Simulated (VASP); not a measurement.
## Ba2H3I: relaxation of cell and atoms with LDA

Ba2H3I:

```
CELL_PARAMETERS angstrom
4.53640 0.00000 0.00000
-2.26820 3.92864 0.00000
0.00000 0.00000 8.11955
ATOMIC_POSITIONS crystal
Ba 0.66667 0.33333 0.68472
Ba 0.33333 0.66667 0.31528
H 0.66667 0.33333 0.35610
H 0.33333 0.66667 0.64390
H 0.00000 0.00000 0.50000
I 0.00000 0.00000 0.00000
```

| Quantity | Value |
| --- | --- |
| Program | VASP 6.6.1 |
| Task | relaxation of cell and atoms |
| Functional | LDA |
| Potentials or basis | VASP PAW LDA potentials, release 64 (Ba_sv, H, I) |
| Cutoff | 600 eV |
| k mesh | 5 × 5 × 3 |
| Occupations | gaussian, width 0.01 eV |
| Spin | no spin polarisation |
| Dipole correction | no |
| Further INCAR settings | ALGO = Normal; EDIFF = 1e-07; IBRION = 2; EDIFFG = -0.001; NSW = 80; ISIF = 3 |

The relaxed volume is 21.99 Å³/atom, the relaxed cell is a = 4.410 Å, b = 4.410 Å, c = 7.834 Å, α = 90.00°, β = 90.00°, γ = 120.00° and the space group after relaxing (to 0.1 Å) is P-3m1 (No. 164). The energy gained by relaxing is 19.3 meV/atom, the ionic steps are 18 and the pressure after relaxing is 0.0 GPa. The band gap on the k mesh is 1.94 eV (least direct gap 2.30 eV).

Step by step:
| step | energy change (eV) | largest force (eV/Å) | pressure (GPa) | volume (Å³) |
| --- | --- | --- | --- | --- |
| 1 | 0.0000 | 0.0586 | -2.68 | 144.71 |
| 2 | -0.0988 | 0.0965 | -1.05 | 136.43 |
| 3 | -0.1128 | 0.1366 | -0.07 | 132.50 |
| 4 | -0.1129 | 0.1392 | 0.00 | 132.24 |
| 5 | -0.1145 | 0.0774 | 0.01 | 132.13 |
| 6 | -0.1153 | 0.0147 | 0.02 | 131.99 |
| 7 | -0.1155 | 0.0156 | 0.00 | 132.04 |
| 8 | -0.1156 | 0.0173 | -0.03 | 132.15 |
| 9 | -0.1156 | 0.0150 | 0.00 | 132.02 |
| 10 | -0.1157 | 0.0123 | 0.04 | 131.85 |
| 11 | -0.1157 | 0.0063 | 0.01 | 131.92 |
| 12 | -0.1158 | 0.0027 | -0.01 | 131.97 |
| 13 | -0.1158 | 0.0029 | -0.01 | 131.98 |
| 14 | -0.1158 | 0.0030 | -0.01 | 131.98 |
| 15 | -0.1158 | 0.0031 | -0.01 | 131.98 |
| 16 | -0.1158 | 0.0006 | 0.00 | 131.95 |
| 17 | -0.1158 | 0.0009 | 0.00 | 131.94 |
| 18 | -0.1158 | 0.0009 | 0.00 | 131.94 |

Final structure:
```yaml
crystal:
  lattice:
    - [4.40989, 0.00000, 0.00000]
    - [-2.20495, 3.81908, 0.00000]
    - [0.00000, 0.00000, 7.83433]
  atoms:
    - { symbol: Ba, position: [0.66667, 0.33333, 0.68715] }
    - { symbol: Ba, position: [0.33333, 0.66667, 0.31285] }
    - { symbol: H, position: [0.66667, 0.33333, 0.35453] }
    - { symbol: H, position: [0.33333, 0.66667, 0.64547] }
    - { symbol: H, position: [0.00000, 0.00000, 0.50000] }
    - { symbol: I, position: [0.00000, 0.00000, 0.00000] }
```

Levels at points of the mesh, in eV from the valence-band top:
```
           k point  band 12  band 13  band 14  band 15  band 16  band 17  band 18  band 19
(0.00, 0.00, 0.00)    -2.55    -2.55    -2.33    -0.04     2.32     2.45     2.45     2.60
```

Run time: 4.7 min on 1 thread of Intel Xeon 8481C, on a shared host, peak memory 0.27 GiB.

Caveat: spin-orbit coupling is left out, which moves the levels of the heavy elements. A k mesh can miss the band edges.
